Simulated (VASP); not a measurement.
# Fe (Im-3m) in VASP: single point with PBEsol+U

Aim: the single point of Fe with PBEsol+U.

Program: VASP 6.6.1. These are calculated values, not measurements. Logs are shortened: lines on timing, memory, paths and dates and some standing lists are left out, and cuts for length are marked.

### 1 The cell of the first run

The structure is cubic, space group Im-3m (No. 229). The conventional cell has a = 2.871 Å, b = 2.871 Å, c = 2.871 Å, α = 90.00°, β = 90.00°, γ = 90.00°. Fe (site symmetry m-3m) has 14 Fe at 2.49 to 2.87 Å within 3.3 Å.

### 2 Single point, PBEsol+U, collinear spin, ferromagnetic start

INCAR reads:

```
SYSTEM = Fe
PREC = Accurate
ENCUT = 600
EDIFF = 1E-6
ISMEAR = -1
SIGMA = 0.003
LREAL = .False.
LASPH = .True.
NELM = 200
ALGO = Normal
ISIF = 2
LWAVE = .False.
LCHARG = .True.
ISPIN = 2
MAGMOM = 4
LORBIT = 11
LMAXMIX = 4
LDAU = .True.
LDAUTYPE = 2
LDAUL = 2
LDAUU = 6.3
LDAUJ = 0
LDAUPRINT = 1
GGA = PS
LELF = .True.
LVHAR = .True.
NBANDS = 14
GGA_COMPAT = .False.
```

KPOINTS reads:

```
regular mesh
0
Gamma
  14 14 14
  0 0 0
```

POSCAR reads:

```
Fe
1.0
   -1.4357100000      1.4357100000      1.4357100000
    1.4357100000     -1.4357100000      1.4357100000
    1.4357100000      1.4357100000     -1.4357100000
Fe
1
Direct
    0.0000000000      0.0000000000      0.0000000000
```

Potentials or basis: VASP PAW PBE potentials, release 64 (Fe).

Command:

```
$ cat potpaw_PBE.64/Fe/POTCAR > POTCAR
$ mpirun -np 1 vasp_std > vasp.out
```

OUTCAR:

```text
SYSTEM = Fe
   PREC = Accurate
   ENCUT = 600
   EDIFF = 1E-6
   ISMEAR = -1
   LREAL = .False.
   LASPH = .True.
   NELM = 200
   ISIF = 2
   ISPIN = 2
   LORBIT = 11
   GGA = PS

 ion  position               nearest neighbor table
   1  0.000  0.000  0.000-

  LATTYP: Found a body centered cubic cell.
 ALAT       =     2.8714200000

  Lattice vectors:

 A1 = (  -1.4357100000,   1.4357100000,   1.4357100000)
 A2 = (   1.4357100000,  -1.4357100000,   1.4357100000)
 A3 = (   1.4357100000,   1.4357100000,  -1.4357100000)

Analysis of symmetry for initial positions (statically):
=====================================================================
 Subroutine PRICEL returns:
 Original cell was already a primitive cell.

 Routine SETGRP: Setting up the symmetry group for a
 body centered cubic supercell.

 Subroutine GETGRP returns: Found 48 space group operations
 (whereof 48 operations were pure point group operations)
 out of a pool of 48 trial point group operations.

The static configuration has the point symmetry O_h .

Analysis of symmetry for dynamics (positions and initial velocities):
=====================================================================
 Subroutine PRICEL returns:
 Original cell was already a primitive cell.

 Routine SETGRP: Setting up the symmetry group for a
 body centered cubic supercell.

 Subroutine GETGRP returns: Found 48 space group operations
 (whereof 48 operations were pure point group operations)
 out of a pool of 48 trial point group operations.

The dynamic configuration has the point symmetry O_h .

Analysis of structural, dynamic, and magnetic symmetry:
=====================================================================
 Subroutine PRICEL returns:
 Original cell was already a primitive cell.

 Routine SETGRP: Setting up the symmetry group for a
 body centered cubic supercell.

 Subroutine GETGRP returns: Found 48 space group operations
 (whereof 48 operations were pure point group operations)
 out of a pool of 48 trial point group operations.

The overall configuration has the point symmetry O_h .

 Subroutine INISYM returns: Found 48 space group operations
 (whereof 48 operations are pure point group operations),
 and found     1 'primitive' translations

----------------------------------------------------------------------------------------

                                     Primitive cell

  volume of cell :      11.8375

  direct lattice vectors                    reciprocal lattice vectors
    -1.435710000  1.435710000  1.435710000     0.000000000  0.348259746  0.348259746
     1.435710000 -1.435710000  1.435710000     0.348259746  0.000000000  0.348259746
     1.435710000  1.435710000 -1.435710000     0.348259746  0.348259746  0.000000000

  length of vectors
     2.486722665  2.486722665  2.486722665     0.492513656  0.492513656  0.492513656

  position of ions in fractional coordinates (direct lattice)
     0.000000000  0.000000000  0.000000000

  ion indices of the primitive-cell ions
   primitive index   ion index
                 1           1

----------------------------------------------------------------------------------------

 KPOINTS: regular mesh

Automatic generation of k-mesh.
 Grid dimensions read from file:
 generate k-points for:   14   14   14

 Generating k-lattice:

  Cartesian coordinates                     Fractional coordinates (reciprocal lattice)
     0.000000000  0.024875696  0.024875696     0.071428571  0.000000000  0.000000000
     0.024875696  0.000000000  0.024875696     0.000000000  0.071428571  0.000000000
     0.024875696  0.024875696  0.000000000     0.000000000  0.000000000  0.071428571
[... 52 lines left out ...]
   LNONCOLLINEAR =      F non collinear calculations
   LSORBIT =      F    spin-orbit coupling
   LASPH  =      T    aspherical Exc in radial PAW
   ENCUT  =  600.0 eV  44.10 Ry    6.64 a.u.   4.97  4.97  4.97*2*pi/ulx,y,z
   NELM   =    200;   NELMIN=  2; NELMDL= -5     # of ELM steps
   EDIFF  = 0.1E-05   stopping-criterion for ELM
   LREAL  =      F    real-space projection
[... 7 lines left out ...]
   TEBEG  =    0.0;   TEEND  =   0.0 temperature during run
   PSTRESS=    0.0 pullay stress
   NELECT =       8.0000    total number of electrons
   NUPDOWN=      -1.0000    fix difference up-down
   EMIN   =  10.00;   EMAX   =-10.00  energy-range for DOS
   EFERMI =   0.00;   METHOD = LEGACY
   ISMEAR =    -1;   SIGMA  =   0.00  broadening in eV -4-tet -1-fermi 0-gaus
   EFERMI_NEDOS =   21; number of points for ismear=-14 and -15
   IALGO  =     38    algorithm
   IMIX   =      4    mixing-type and parameters
     AMIX     =   0.40;   BMIX     =  1.00
     AMIX_MAG =   1.60;   BMIX_MAG =  1.00
  volume/ion in A,a.u.               =      11.84        79.88
  Fermi-wavevector in a.u.,A,eV,Ry     =   1.436652  2.714878 28.081984  2.063968
  Thomas-Fermi vector in A             =   2.555816
   LORBIT       =     11    0 simple, 1 ext, 2 COOP (PROOUT), +10 PAW based schemes
 LDA+U is selected, type is set to LDAUTYPE =  2
   angular momentum for each species LDAUL =     2
   U (eV)           for each species LDAUU =   6.3
   J (eV)           for each species LDAUJ =   0.0
   GGA     = PS    functional components
   LHFCALC =     F    Hartree Fock is set to
   AEXX    =    0.0000 exact exchange contribution
   IVDW    =     0    specifies the selected vdW correction
   LEPSILON=     F    determine dielectric tensor
   LRPA    =     F    only Hartree local field effects (RPA)
 spin polarized calculation
  energy-cutoff  :      600.00
  volume of cell :       11.84
 maximum number of plane-waves:       410
   NGX =  9   NGY =  9   NGZ =  9

atom =   1  type =  1  l = 2

 onsite density matrix

spin component  1

  0.9520 -0.0000  0.0000  0.0000 -0.0000
 -0.0000  0.9520  0.0000  0.0000  0.0000
  0.0000  0.0000  0.9576  0.0000 -0.0000
  0.0000  0.0000  0.0000  0.9520  0.0000
 -0.0000  0.0000 -0.0000  0.0000  0.9576

spin component  2

  0.3625 -0.0000  0.0000  0.0000  0.0000
 -0.0000  0.3625  0.0000 -0.0000  0.0000
  0.0000  0.0000  0.1788  0.0000  0.0000
  0.0000 -0.0000  0.0000  0.3625  0.0000
  0.0000  0.0000  0.0000  0.0000  0.1788

 occupancies and eigenvectors

  o =  0.1788  v =  0.0000  0.0000  0.0000  0.0000  0.0000  0.0000 -0.0000 -0.0003 -0.0000  1.0000      0.0000  0.0000  0.0000  0.0000  0.0000  0.0000  0.0000  0.0000  0.0000  0.0000
  o =  0.1788  v =  0.0000  0.0000  0.0000  0.0000  0.0000  0.0000 -0.0000 -1.0000  0.0000 -0.0003      0.0000  0.0000  0.0000  0.0000  0.0000  0.0000  0.0000  0.0000  0.0000  0.0000
  o =  0.3625  v =  0.0000  0.0000  0.0000  0.0000  0.0000  0.0000  0.9961  0.0000 -0.0887  0.0000      0.0000  0.0000  0.0000  0.0000  0.0000  0.0000  0.0000  0.0000  0.0000  0.0000
  o =  0.3625  v =  0.0000  0.0000  0.0000  0.0000  0.0000  0.0000  0.0887 -0.0000  0.9961  0.0000      0.0000  0.0000  0.0000  0.0000  0.0000  0.0000  0.0000  0.0000  0.0000  0.0000
  o =  0.3625  v =  0.0000  0.0000  0.0000  0.0000  0.0000  1.0000  0.0000  0.0000  0.0000  0.0000      0.0000  0.0000  0.0000  0.0000  0.0000  0.0000  0.0000  0.0000  0.0000  0.0000
  o =  0.9520  v =  0.0000 -0.9873 -0.0000  0.1586  0.0000  0.0000  0.0000  0.0000  0.0000  0.0000      0.0000  0.0000  0.0000  0.0000  0.0000  0.0000  0.0000  0.0000  0.0000  0.0000
  o =  0.9520  v =  0.0000  0.1586 -0.0000  0.9873  0.0000  0.0000  0.0000  0.0000  0.0000  0.0000      0.0000  0.0000  0.0000  0.0000  0.0000  0.0000  0.0000  0.0000  0.0000  0.0000
  o =  0.9520  v =  1.0000  0.0000  0.0000  0.0000  0.0000  0.0000  0.0000  0.0000  0.0000  0.0000      0.0000  0.0000  0.0000  0.0000  0.0000  0.0000  0.0000  0.0000  0.0000  0.0000
  o =  0.9576  v =  0.0000  0.0000  0.0013 -0.0000  1.0000  0.0000  0.0000  0.0000  0.0000  0.0000      0.0000  0.0000  0.0000  0.0000  0.0000  0.0000  0.0000  0.0000  0.0000  0.0000
  o =  0.9576  v =  0.0000 -0.0000  1.0000  0.0000 -0.0013  0.0000  0.0000  0.0000  0.0000  0.0000      0.0000  0.0000  0.0000  0.0000  0.0000  0.0000  0.0000  0.0000  0.0000  0.0000

 number of electron       7.9999996 magnetization       3.0242556

 Free energy of the ion-electron system (eV)
  ---------------------------------------------------
  ext. energy  EPLUGINS =         0.00000000
  ---------------------------------------------------
  free energy    TOTEN  =        -4.33510229 eV

  energy without entropy =       -4.33505394  energy(sigma->0) =       -4.33507812

 E-fermi :   5.8474     XC(G=0): -12.9994

 val. band max:        5.8190039796   @ k =   0.2143   0.0000   0.0000
 cond. band min:       5.8483257197   @ k =   0.1429   0.1429   0.0000
 fundamental gap:      0.0293217401
 Fermi energy:         5.8473591965

 spin component 1

 k-point     1 :       0.0000    0.0000    0.0000
  band No.  band energies     occupation
      1      -2.9566      1.00000
      2      -0.1672      1.00000
      3      -0.1672      1.00000
      4      -0.1672      1.00000
      5       1.0406      1.00000
      6       1.0406      1.00000
      7      29.9525      0.00000
      8      29.9525      0.00000
      9      29.9525      0.00000
     10      30.7639      0.00000
     11      30.7639      0.00000
     12      30.7639      0.00000
[... 793 lines left out ...]
      3       4.9064      1.00000
      4       8.9597      0.00000
      5       9.1569      0.00000
      6      12.8266      0.00000
      7      14.4393      0.00000
      8      16.1175      0.00000
      9      24.6051      0.00000
     10      33.1331      0.00000
     11      34.5824      0.00000
     12      42.1911      0.00000
     13      44.9492      0.00000
     14      48.5186      0.00000

 [... further k-points ...]

------------------------ aborting loop because EDIFF is reached ----------------------------------------

  FORCE on cell =-STRESS in cart. coord.  units (eV):
  Direction    XX          YY          ZZ          XY          YZ          ZX
  --------------------------------------------------------------------------------------
  -------------------------------------------------------------------------------------
  Total        0.8712959      0.8712959      0.8712959      0.0000000     -0.0000000      0.0000000
  in kB      117.9277704    117.9277704    117.9277704      0.0000000     -0.0000000      0.0000000
  external PRESSURE =     117.9277704 kB  Pullay stress =       0.0000000 kB

 VOLUME and BASIS-vectors are now :
 -----------------------------------------------------------------------------
  energy-cutoff  :      600.00
  volume of cell :       11.84
      direct lattice vectors                 reciprocal lattice vectors
    -1.435710000  1.435710000  1.435710000     0.000000000  0.348259746  0.348259746
     1.435710000 -1.435710000  1.435710000     0.348259746  0.000000000  0.348259746
     1.435710000  1.435710000 -1.435710000     0.348259746  0.348259746  0.000000000

 POSITION                                       TOTAL-FORCE (eV/Angst)
 -----------------------------------------------------------------------------------
      0.00000      0.00000      0.00000        -0.000000     -0.000000      0.000000
 -----------------------------------------------------------------------------------
    total drift:                               -0.000000     -0.000000      0.000000

  FREE ENERGIE OF THE ION-ELECTRON SYSTEM (eV)
  ---------------------------------------------------
  free  energy   TOTEN  =        -4.3351022940 eV

  energy  without entropy=       -4.3350539384  energy(sigma->0) =       -4.33507812

 total charge

# of ion       s       p       d       tot
------------------------------------------
    1        0.498   0.556   6.191   7.244

 magnetization (x)

# of ion       s       p       d       tot
------------------------------------------
    1       -0.025  -0.130   3.322   3.168
```

Run time: 82 s. Hardware: 1 thread of Intel Xeon 8481C, shared host; peak memory 0.16 GiB.

Results:

```
Free energy                                           : -4.3351 eV
Pressure                                              : 11.8 GPa
Net moment                                            : 3.02 μB per cell
Site moments                                          : Fe +3.17 μB
Valence electrons inside the program's atomic spheres : Fe 7.24
```

Levels at points of the mesh, in eV from the Fermi level:
Spin up:
```
           k point  band 4  band 5  band 6  band 7  band 8  band 9
(0.00, 0.00, 0.00)   -6.01   -4.81   -4.81   24.11   24.11   24.11
(0.50, 0.00, 0.00)   -4.68   -3.55   -0.05    4.79   17.46   18.15
(0.50, 0.50, 0.50)   -3.78   -3.78    8.99    8.99    8.99   11.54
```
Spin down:
```
           k point  band 1  band 2  band 3  band 4  band 5  band 6  band 7
(0.00, 0.00, 0.00)   -8.63    0.51    0.51    0.51    3.46    3.46   23.70
(0.50, 0.00, 0.00)   -2.99   -0.79    0.02    3.06    3.45    3.76    8.73
(0.50, 0.50, 0.50)   -1.44   -1.44    3.15    3.15    3.15    9.35    9.35
```

Eigenvalues of the final occupation matrices:
| site | spin | trace | eigenvalues |
| --- | --- | --- | --- |
| site 1 d | 1 | 4.77 | 0.95 0.95 0.95 0.96 0.96 |
| site 1 d | 2 | 1.45 | 0.18 0.18 0.36 0.36 0.36 |

Caveat: the cell stands under pressure; the PAW data sets were made with another functional, which shifts forces and pressure a little; the U is typed as a test and isn't derived for this compound.
